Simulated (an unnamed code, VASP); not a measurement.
## One calculation of Re2W, two programs

Contents of INCAR:

```
SYSTEM = Re2W
PREC = Accurate
ENCUT = 560
EDIFF = 1E-6
ISMEAR = 0
SIGMA = 0.1
LREAL = .False.
LASPH = .True.
NELM = 120
ALGO = Normal
ISIF = 2
LWAVE = .False.
LCHARG = .False.
GGA = PE
NBANDS = 100
GGA_COMPAT = .False.
```

KPOINTS

```
regular mesh
0
Gamma
  6 6 2
  0 0 0
```

The input POSCAR:

```
Re2W
1.0
    5.1352901750      0.0000000000      0.0000000000
   -2.5676450875      4.4472917474      0.0000000000
    0.0000000000      0.0000000000      8.3814360000
Re W
8 4
Direct
    0.0000000000      0.0000000000      0.0000000000
    0.0000000000      0.0000000000      0.5000000000
    0.1723950000      0.3447900000      0.7500000000
    0.6552100000      0.8276050000      0.7500000000
    0.1723950000      0.8276050000      0.7500000000
    0.8276050000      0.6552100000      0.2500000000
    0.3447900000      0.1723950000      0.2500000000
    0.8276050000      0.1723950000      0.2500000000
    0.6666666700      0.3333333300      0.9333510000
    0.3333333300      0.6666666700      0.0666490000
    0.3333333300      0.6666666700      0.4333510000
    0.6666666700      0.3333333300      0.5666490000
```

Input for the unnamed code:

```yaml
crystal:
  lattice:
    - [5.135290175, 0.0, 0.0]
    - [-2.5676450875, 4.4472917474, 0.0]
    - [0.0, 0.0, 8.381436]
  atoms:
    - { symbol: Re, position: [0.0, 0.0, 0.0] }
    - { symbol: Re, position: [0.0, 0.0, 0.5] }
    - { symbol: Re, position: [0.172395, 0.34479, 0.75] }
    - { symbol: Re, position: [0.65521, 0.827605, 0.75] }
    - { symbol: Re, position: [0.172395, 0.827605, 0.75] }
    - { symbol: Re, position: [0.827605, 0.65521, 0.25] }
    - { symbol: Re, position: [0.34479, 0.172395, 0.25] }
    - { symbol: Re, position: [0.827605, 0.172395, 0.25] }
    - { symbol: W, position: [0.66666667, 0.33333333, 0.933351] }
    - { symbol: W, position: [0.33333333, 0.66666667, 0.066649] }
    - { symbol: W, position: [0.33333333, 0.66666667, 0.433351] }
    - { symbol: W, position: [0.66666667, 0.33333333, 0.566649] }
basis:
  ecutwfc: 420
kpoints:
  mp_grid: { grid: [6, 6, 2] }
hamiltonian:
  xc: pbe
scf:
  occupations: { method: gaussian, width: 0.1 }
  lower_state_search: "off"
output:
  forces: true
  stress: true
  eigenvalues: true
```

Alike in both runs: task single point; functional PBE; k mesh 6 × 6 × 2; occupations gaussian, width 0.1 eV; no spin polarisation.

```csv
,VASP,unnamed code
version,VASP 6.6.1,unnamed code
potentials or method,"VASP PAW PBE potentials, release 64 (Re_sv_GW, W_sv)","scalar-relativistic, plane waves, PAW"
plane-wave cutoff (eV),560,420
valence electrons in the cell,176,176
```

|  | VASP | unnamed code | unnamed code less VASP |
| --- | --- | --- | --- |
| gap on the k mesh at the Fermi level (eV) | none | none | - |
| pressure (GPa) | -2.4 | -1.6 | +0.80 |
| traceless stress, the component that is largest in VASP (GPa) | 0.26 | 0.28 | +0.025 |
| rms of the force components (eV/Å) | 0.023 | 0.021 | -0.0023 |

Atom by atom the forces differ by 0.003 eV/Å (rms over components). A gap of «none» marks a metal or a gap that the smearing closes.

The k mesh is coarse, so the values compare programs but aren't converged. Spin-orbit coupling is off throughout.

Time and hardware:

|  | unnamed code | VASP |
| --- | --- | --- |
| wall time | 13 s | not given |
| run on | 1 thread | 1 core |
| processor | Arm Neoverse V1 | Intel Xeon 6975P-C (Granite Rapids) |
| launch command | `dft run input.yaml --threads 1 --pin off --max-ram 2560MiB --backend cpu --events-out ev --progress --plain --runs-dir out` | `mpirun -np 1 vasp_std > vasp.out` |

Each time is that of a single run on a shared host, so it is rough. A time includes anything else that the run computed. The unnamed code was a development build. These times show the scale of the cost.
